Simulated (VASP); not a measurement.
# KI (Fm-3m) in VASP: further runs, part 2 of 2

VASP 6.6.1.

### Step 3. Elastic constants, PBEsol

This run uses another cell than the first one, of 30.41 Å³/atom.

File INCAR:

```
SYSTEM = KI
ALGO     = Normal         ! electronic algorithm
EDIFF    = 1E-8           ! SCF threshold, eV
ENCUT    = 600            ! plane-wave cutoff, eV
GGA      = PS             ! functional
IBRION   = 6              ! ionic algorithm
ISIF     = 3              ! what is computed and relaxed
ISMEAR   = 0              ! smearing method
LASPH    = .True.         ! aspherical terms in the spheres
LCHARG   = .False.        ! write CHGCAR
LREAL    = .False.        ! projectors in reciprocal space
LWAVE    = .False.        ! write WAVECAR
NELM     = 80             ! most SCF steps
NFREE    = 2            
NSW      = 1              ! ionic steps
POTIM    = 0.015          ! step
PREC     = Accurate       ! precision mode
SIGMA    = 0.01           ! smearing width, eV
```

File KPOINTS:

```
k-points
0
Gamma
  6 6 6
  0 0 0
```

File POSCAR:

```
KI
1.0
    0.0000000000      3.1213315778      3.1213315778
    3.1213315778      0.0000000000      3.1213315778
    3.1213315778      3.1213315778      0.0000000000
K I
1 1
Direct
    0.0000000000      0.0000000000      0.0000000000
    0.5000000000      0.5000000000      0.5000000000
```

Potentials or basis: VASP PAW PBE potentials, release 64 (K_sv, I).

Started as:

```
> cat potpaw_PBE.64/K_sv/POTCAR potpaw_PBE.64/I/POTCAR > POTCAR
> mpirun -np 1 vasp_std > vasp.out
```

OUTCAR:

```text
SYSTEM = KI
   EDIFF = 1E-8
   ENCUT = 600
   GGA = PS
   IBRION = 6
   ISIF = 3
   ISMEAR = 0
   LASPH = .True.
   LREAL = .False.
   NELM = 80
   NFREE = 2
   NSW = 1
   POTIM = 0.015
   PREC = Accurate

 ion  position               nearest neighbor table
   1  0.000  0.000  0.000-   2 3.12   2 3.12   2 3.12   2 3.12   2 3.12   2 3.12
   2  0.500  0.500  0.500-   1 3.12   1 3.12   1 3.12   1 3.12   1 3.12   1 3.12

  LATTYP: Found a face centered cubic cell.
 ALAT       =     6.2426631556

  Lattice vectors:

 A1 = (   0.0000000000,   3.1213315778,   3.1213315778)
[... 1145 lines left out ...]
          X           Y           Z          XY          YZ          ZX
  --------------------------------------------------------------------------------
  x     0.00000     0.00000     0.00000     0.00000     0.00000     0.00000
  y     0.00000     0.00000     0.00000     0.00000     0.00000     0.00000
  z     0.00000     0.00000     0.00000     0.00000     0.00000     0.00000

 INTERNAL STRAIN TENSOR FOR ION    2 for displacements in x,y,z  (eV/Angst):
          X           Y           Z          XY          YZ          ZX
  --------------------------------------------------------------------------------
  x     0.00000     0.00000     0.00000     0.00000     0.00000     0.00000
  y     0.00000     0.00000     0.00000     0.00000     0.00000     0.00000
  z     0.00000     0.00000     0.00000     0.00000     0.00000     0.00000

 Eigenvectors and eigenvalues of the dynamical matrix
 ----------------------------------------------------

   1 f  =    5.849285 THz    36.752143 2PiTHz  195.111153 cm-1    24.190689 meV
             X         Y         Z           dx          dy          dz
      0.000000  0.000000  0.000000     0.000000   -0.874315    0.000000
      3.121332  3.121332  3.121332    -0.000000    0.485360    0.000000
[... 21 lines left out ...]
   6 f/i=    0.000321 THz     0.002017 2PiTHz    0.010708 cm-1     0.001328 meV
             X         Y         Z           dx          dy          dz
      0.000000  0.000000  0.000000    -0.457765    0.161298   -0.002822
      3.121332  3.121332  3.121332    -0.824606    0.290559   -0.005084

--------------------------------------------------------------------------------------------------------

 ELASTIC MODULI CONTR FROM IONIC RELAXATION (kBar)
 Direction    XX          YY          ZZ          XY          YZ          ZX
 --------------------------------------------------------------------------------
 XX           0.0000      0.0000      0.0000      0.0000      0.0000      0.0000
 YY           0.0000      0.0000      0.0000      0.0000      0.0000      0.0000
 ZZ           0.0000      0.0000      0.0000      0.0000      0.0000      0.0000
 XY           0.0000      0.0000      0.0000      0.0000      0.0000      0.0000
 YZ           0.0000      0.0000      0.0000      0.0000      0.0000      0.0000
 ZX           0.0000      0.0000      0.0000      0.0000      0.0000      0.0000
 --------------------------------------------------------------------------------

 TOTAL ELASTIC MODULI (kBar)
 Direction    XX          YY          ZZ          XY          YZ          ZX
 --------------------------------------------------------------------------------
 XX        1272.8348     22.8011     22.8011      0.0000     -0.0000     -0.0000
 YY          22.8011   1272.8348     22.8011     -0.0000     -0.0000      0.0000
 ZZ          22.8011     22.8011   1272.8348      0.0000     -0.0000      0.0000
 XY           0.0000     -0.0000      0.0000    -13.2432      0.0000     -0.0000
 YZ          -0.0000     -0.0000     -0.0000      0.0000    -13.2432      0.0000
 ZX          -0.0000      0.0000      0.0000     -0.0000      0.0000    -13.2432
 --------------------------------------------------------------------------------
```

stdout:

```text
POSCAR found type information on POSCAR K I
 POSCAR found :  2 types and       2 ions
 scaLAPACK will be used
 -----------------------------------------------------------------------------
|                                                                             |
|                                                                             |
|     You enforced a specific xc type in the INCAR file but a different       |
|     I HOPE YOU KNOW WHAT YOU ARE DOING!                                     |
[... 32 lines left out ...]
 Finite differences progress:
 bond charge predicted
 Finite differences progress:
 bond charge predicted
 Finite differences progress:
 bond charge predicted
 Finite differences progress:
 bond charge predicted
 Finite differences progress:
 bond charge predicted
 Finite differences progress:
 bond charge predicted
 Finite differences progress:
```

Run time: 4.3 min. Hardware: 1 thread of Intel Xeon Platinum 8488C (Sapphire Rapids), shared host; peak memory 0.28 GiB.

What came out:

| Quantity | Value |
| --- | --- |
| Elastic constants C11, C12, C44 | 137, 12, -1 GPa |
| Voigt bulk modulus | 54 GPa |
| Highest phonon frequency at Γ, LO-TO splitting left out | 195 cm⁻¹ |

Phonon frequencies in cm⁻¹ (negative: imaginary):
```
              q point        frequencies
(0.000, 0.000, 0.000)  0 0 0 195 195 195
```

Elastic tensor in Voigt notation (GPa, in the Cartesian axes of the cell as first typed):
```
137  12  12   0   0   0
 12 137  12   0   0   0
 12  12 137   0   0   0
  0   0   0  -1   0   0
  0   0   0   0  -1   0
  0   0   0   0   0  -1
```

Clamped-ion elastic tensor (GPa):
```
137  12  12   0   0   0
 12 137  12   0   0   0
 12  12 137   0   0   0
  0   0   0  -1   0   0
  0   0   0   0  -1   0
  0   0   0   0   0  -1
```

On the elastic constants: the cell is under a pressure of 10.2 GPa, the mean of the first three numbers on the first "in kB" line of OUTCAR. That line isn't among those quoted here. By the convention of its IBRION = 6 tables, VASP leaves the pressure out of the nine constants of the upper-left block (C11, C12, …, C33). The slopes of stress against strain, which give the moduli and decide stability, include it. So 10.2 GPa was added to those nine, and the others, such as C44, are unchanged. That makes C11 137 GPa in place of 127, and the Voigt bulk modulus 54 GPa in place of 44. The table in the OUTCAR excerpt is as VASP printed it.

Caveat: the cell is under stress, which shifts elastic constants; the elastic tensor has a negative eigenvalue, so either the cell is unstable as it stands or the mesh is too thin; the PAW data sets were made with another functional, which shifts forces and pressure a little; spin-orbit coupling is left out, which moves the levels of the heavy elements.

### Step 4. Elastic constants, PBEsol

This run uses another cell than the first one, of 32.38 Å³/atom.

File INCAR:

```
ALGO     = Normal         # electronic algorithm
EDIFF    = 1E-8           # SCF threshold, eV
ENCUT    = 600            # plane-wave cutoff, eV
GGA      = PS             # functional
IBRION   = 6              # ionic algorithm
ISIF     = 3              # what is computed and relaxed
ISMEAR   = 0              # smearing method
LASPH    = T              # aspherical terms in the spheres
LCHARG   = T              # write CHGCAR
LREAL    = F              # projectors in reciprocal space
LWAVE    = F              # write WAVECAR
NBANDS   = 15             # bands
NELM     = 80             # most SCF steps
NFREE    = 2            
NSW      = 1              # ionic steps
POTIM    = 0.015          # step
PREC     = Accurate       # precision mode
SIGMA    = 0.01           # smearing width, eV
```

File KPOINTS:

```
k-points
0
Gamma
  6 6 6
```

File POSCAR:

```
KI
1.0
    0.0000000000      3.1874369632      3.1874369632
    3.1874369632      0.0000000000      3.1874369632
    3.1874369632      3.1874369632      0.0000000000
K I
1 1
Direct
    0.0000000000      0.0000000000      0.0000000000
    0.5000000000      0.5000000000      0.5000000000
```

Started as:

```
> cat potpaw_PBE.64/K_sv/POTCAR potpaw_PBE.64/I/POTCAR > POTCAR
> mpirun -np 1 vasp_std > vasp.out
```

Wall time 5.4 min (1 thread of Intel Xeon Platinum 8488C (Sapphire Rapids), shared host); peak memory 0.3 GiB.

It converged, with:

```yaml
Elastic_constants_C11_C12_C44: 108, 10, 0 GPa
Voigt_bulk_modulus: 43 GPa
Highest_phonon_frequency_at_Γ_LO-TO_splitting_left_out: 176 cm⁻¹
```

Phonon frequencies in cm⁻¹ (negative: imaginary):
```tsv
q point	frequencies
(0.000, 0.000, 0.000)	0 0 0 176 176 176
```

Elastic tensor in Voigt notation (GPa, in the Cartesian axes of the cell as first typed):
```
108  10  10   0   0   0
 10 108  10   0   0   0
 10  10 108   0   0   0
  0   0   0   0   0   0
  0   0   0   0   0   0
  0   0   0   0   0   0
```

Clamped-ion elastic tensor (GPa):
```
108  10  10   0   0   0
 10 108  10   0   0   0
 10  10 108   0   0   0
  0   0   0   0   0   0
  0   0   0   0   0   0
  0   0   0   0   0   0
```

On the elastic constants: here the cell is under a pressure of 7.1 GPa, so 7.1 GPa was added to the nine constants of the upper-left block (C11, C12, …, C33). That makes C11 108 GPa in place of 101, and the Voigt bulk modulus 43 GPa in place of 35.

Caveat: the cell is under stress, which shifts elastic constants; the PAW data sets were made with another functional, which shifts forces and pressure a little; spin-orbit coupling is left out, which moves the levels of the heavy elements.

### Step 5. Elastic constants, PBEsol

This run uses another cell than the first one, of 35.22 Å³/atom.

File INCAR:

```
PREC     = Accurate       # precision mode
ENCUT    = 600            # plane-wave cutoff, eV
EDIFF    = 1E-8           # SCF threshold, eV
ISMEAR   = 0              # smearing method
SIGMA    = 0.01           # smearing width, eV
LREAL    = False          # projectors in reciprocal space
LASPH    = True           # aspherical terms in the spheres
NELM     = 100            # most SCF steps
ALGO     = Normal         # electronic algorithm
ISIF     = 3              # what is computed and relaxed
LWAVE    = False          # write WAVECAR
LCHARG   = False          # write CHGCAR
GGA      = PS             # functional
NBANDS   = 15             # bands
IBRION   = 6              # ionic algorithm
NFREE    = 2            
POTIM    = 0.015          # step
NSW      = 1              # ionic steps
```

File KPOINTS:

```
Automatic mesh
0
Gamma
  6 6 6
```

File POSCAR:

```
KI
1.0
    0.0000000000      3.2780255358      3.2780255358
    3.2780255358      0.0000000000      3.2780255358
    3.2780255358      3.2780255358      0.0000000000
K I
1 1
Direct
    0.0000000000      0.0000000000      0.0000000000
    0.5000000000      0.5000000000      0.5000000000
```

Started as:

```
> cat potpaw_PBE.64/K_sv/POTCAR potpaw_PBE.64/I/POTCAR > POTCAR
> mpirun -np 1 vasp_std > vasp.out
```

It took 8.7 min on 1 thread of Intel Xeon Platinum 8488C (Sapphire Rapids), shared host; peak memory 0.33 GiB.

Results (log left out):

```
Elastic constants C11, C12, C44                         : 77, 7, 2 GPa
Voigt bulk modulus                                      : 30 GPa
Highest phonon frequency at Γ, LO-TO splitting left out : 152 cm⁻¹
```

Phonon frequencies in cm⁻¹ (negative: imaginary):
```tsv
q point	frequencies
(0.000, 0.000, 0.000)	0 0 0 152 152 152
```

Elastic tensor in Voigt notation (GPa, in the Cartesian axes of the cell as first typed):
```
77  7  7  0  0  0
 7 77  7  0  0  0
 7  7 77  0  0  0
 0  0  0  2  0  0
 0  0  0  0  2  0
 0  0  0  0  0  2
```

Clamped-ion elastic tensor (GPa):
```
77  7  7  0  0  0
 7 77  7  0  0  0
 7  7 77  0  0  0
 0  0  0  2  0  0
 0  0  0  0  2  0
 0  0  0  0  0  2
```

On the elastic constants: here the cell is under a pressure of 4.1 GPa, so 4.1 GPa was added to the nine constants of the upper-left block (C11, C12, …, C33). That makes C11 77 GPa in place of 73, and the Voigt bulk modulus 30 GPa in place of 26.

Caveat: the cell is under stress, which shifts elastic constants; the PAW data sets were made with another functional, which shifts forces and pressure a little; spin-orbit coupling is left out, which moves the levels of the heavy elements.

### Step 6. Elastic constants, PBEsol

This run uses another cell than the first one, of 38.14 Å³/atom.

Changes to INCAR since step 5:

```diff
@@ -7,3 +7,3 @@
 LASPH    = True           # aspherical terms in the spheres
-NELM     = 100            # most SCF steps
+NELM     = 80             # most SCF steps
 ALGO     = Normal         # electronic algorithm
@@ -13,3 +13,2 @@
 GGA      = PS             # functional
-NBANDS   = 15             # bands
 IBRION   = 6              # ionic algorithm
```

File KPOINTS:

```
regular mesh
0
Gamma
  6 6 6
```

File POSCAR:

```
KI
1.0
    0.0000000000      3.3660570087      3.3660570087
    3.3660570087      0.0000000000      3.3660570087
    3.3660570087      3.3660570087      0.0000000000
K I
1 1
Direct
    0.0000000000      0.0000000000      0.0000000000
    0.5000000000      0.5000000000      0.5000000000
```

Potentials or basis: VASP PAW PBE potentials, release 64 (K_sv, I).

Started as:

```
> cat potpaw_PBE.64/K_sv/POTCAR potpaw_PBE.64/I/POTCAR > POTCAR
> mpirun -np 1 vasp_std > vasp.out
```

OUTCAR:

```text
PREC = Accurate
   ENCUT = 600
   EDIFF = 1E-8
   ISMEAR = 0
   LREAL = False
   LASPH = True
   NELM = 80
   ISIF = 3
   GGA = PS
   IBRION = 6
   NFREE = 2
   POTIM = 0.015
   NSW = 1

 ion  position               nearest neighbor table
   1  0.000  0.000  0.000-   2 3.37   2 3.37   2 3.37   2 3.37   2 3.37   2 3.37
   2  0.500  0.500  0.500-   1 3.37   1 3.37   1 3.37   1 3.37   1 3.37   1 3.37

  LATTYP: Found a face centered cubic cell.
 ALAT       =     6.7321140174

  Lattice vectors:

 A1 = (   0.0000000000,   3.3660570087,   3.3660570087)
 A2 = (   3.3660570087,   0.0000000000,   3.3660570087)
 A3 = (   3.3660570087,   3.3660570087,   0.0000000000)

Analysis of symmetry for initial positions (statically):
=====================================================================
 Subroutine PRICEL returns:
 Original cell was already a primitive cell.

 Routine SETGRP: Setting up the symmetry group for a
 face centered cubic supercell.

 Subroutine GETGRP returns: Found 48 space group operations
 (whereof 48 operations were pure point group operations)
 out of a pool of 48 trial point group operations.

The static configuration has the point symmetry O_h .

Analysis of symmetry for dynamics (positions and initial velocities):
=====================================================================
 Subroutine PRICEL returns:
 Original cell was already a primitive cell.
[... 717 lines left out ...]
  in kB       20.5354102     20.4748185     20.4748185      0.0000000     -0.0000000      0.0000000
  external PRESSURE =      20.4950158 kB  Pullay stress =       0.0000000 kB
[... 17 lines left out ...]
  FREE ENERGIE OF THE ION-ELECTRON SYSTEM (eV)
  ---------------------------------------------------
  free  energy   TOTEN  =        -5.7587197047 eV

  energy  without entropy=       -5.7587197047  energy(sigma->0) =       -5.75871970

 INTERNAL STRAIN TENSORS FROM STRAINED CELLS
 ============================================

 INTERNAL STRAIN TENSOR FOR ION    1 for displacements in x,y,z  (eV/Angst):
          X           Y           Z          XY          YZ          ZX
  --------------------------------------------------------------------------------
  x     0.00000    -0.00000     0.00000     0.00000     0.00000    -0.00000
  y     0.00000     0.00000    -0.00000     0.00000    -0.00000     0.00000
  z     0.00000     0.00000     0.00000    -0.00000    -0.00000    -0.00000

 INTERNAL STRAIN TENSORS FROM DISPLACED ATOMS
 ============================================

 INTERNAL STRAIN TENSOR FOR ION    1 for displacements in x,y,z  (eV/Angst):
          X           Y           Z          XY          YZ          ZX
  --------------------------------------------------------------------------------
  x     0.00000     0.00000     0.00000     0.00000     0.00000     0.00000
  y     0.00000     0.00000     0.00000     0.00000     0.00000     0.00000
  z     0.00000     0.00000     0.00000     0.00000     0.00000     0.00000

 INTERNAL STRAIN TENSOR FOR ION    2 for displacements in x,y,z  (eV/Angst):
          X           Y           Z          XY          YZ          ZX
  --------------------------------------------------------------------------------
  x     0.00000     0.00000     0.00000     0.00000     0.00000     0.00000
  y     0.00000     0.00000     0.00000     0.00000     0.00000     0.00000
  z     0.00000     0.00000     0.00000     0.00000     0.00000     0.00000

 Eigenvectors and eigenvalues of the dynamical matrix
 ----------------------------------------------------

   1 f  =    3.902802 THz    24.522025 2PiTHz  130.183447 cm-1    16.140683 meV
             X         Y         Z           dx          dy          dz
      0.000000  0.000000  0.000000     0.874239    0.000000    0.000000
      3.366057  3.366057  3.366057    -0.485496    0.000000    0.000000
[... 21 lines left out ...]
   6 f/i=    0.000822 THz     0.005163 2PiTHz    0.027411 cm-1     0.003398 meV
             X         Y         Z           dx          dy          dz
      0.000000  0.000000  0.000000    -0.226946   -0.262337   -0.339678
      3.366057  3.366057  3.366057    -0.408664   -0.472394   -0.611663

--------------------------------------------------------------------------------------------------------

 ELASTIC MODULI CONTR FROM IONIC RELAXATION (kBar)
 Direction    XX          YY          ZZ          XY          YZ          ZX
 --------------------------------------------------------------------------------
 XX           0.0000      0.0000      0.0000      0.0000      0.0000      0.0000
 YY           0.0000      0.0000      0.0000      0.0000      0.0000      0.0000
 ZZ           0.0000      0.0000      0.0000      0.0000      0.0000      0.0000
 XY           0.0000      0.0000      0.0000      0.0000      0.0000      0.0000
 YZ           0.0000      0.0000      0.0000      0.0000      0.0000      0.0000
 ZX           0.0000      0.0000      0.0000      0.0000      0.0000      0.0000
 --------------------------------------------------------------------------------

 TOTAL ELASTIC MODULI (kBar)
 Direction    XX          YY          ZZ          XY          YZ          ZX
 --------------------------------------------------------------------------------
 XX         522.3206     34.5428     34.5428     -0.0000      0.0000     -0.0000
 YY          34.5428    522.3206     34.5428     -0.0000     -0.0000     -0.0000
 ZZ          34.5428     34.5428    522.3206      0.0000      0.0000     -0.0000
 XY          -0.0000     -0.0000      0.0000     26.2192      0.0000      0.0000
 YZ           0.0000     -0.0000      0.0000      0.0000     26.2192      0.0000
 ZX          -0.0000     -0.0000     -0.0000      0.0000      0.0000     26.2192
 --------------------------------------------------------------------------------
```

It took 6.8 min on 1 thread of Intel Xeon Platinum 8488C (Sapphire Rapids), shared host; peak memory 0.35 GiB.

Results:

- Elastic constants C11, C12, C44: 54, 6, 3 GPa
- Voigt bulk modulus: 22 GPa
- Highest phonon frequency at Γ, LO-TO splitting left out: 130 cm⁻¹

Phonon frequencies in cm⁻¹ (negative: imaginary):
| q point | frequencies |
| --- | --- |
| (0.000, 0.000, 0.000) | 0 0 0 130 130 130 |

Elastic tensor in Voigt notation (GPa, in the Cartesian axes of the cell as first typed):
```
54  6  6  0  0  0
 6 54  6  0  0  0
 6  6 54  0  0  0
 0  0  0  3  0  0
 0  0  0  0  3  0
 0  0  0  0  0  3
```

Clamped-ion elastic tensor (GPa):
```
54  6  6  0  0  0
 6 54  6  0  0  0
 6  6 54  0  0  0
 0  0  0  3  0  0
 0  0  0  0  3  0
 0  0  0  0  0  3
```

On the elastic constants: here the cell is under a pressure of 2.0 GPa, so 2.0 GPa was added to the nine constants of the upper-left block (C11, C12, …, C33). The stress quoted in this step is from later in the run. That makes C11 54 GPa in place of 52, and the Voigt bulk modulus 22 GPa in place of 20. The table in the OUTCAR excerpt is as VASP printed it.

Caveat: the cell is under stress, which shifts elastic constants; the PAW data sets were made with another functional, which shifts forces and pressure a little; spin-orbit coupling is left out, which moves the levels of the heavy elements.
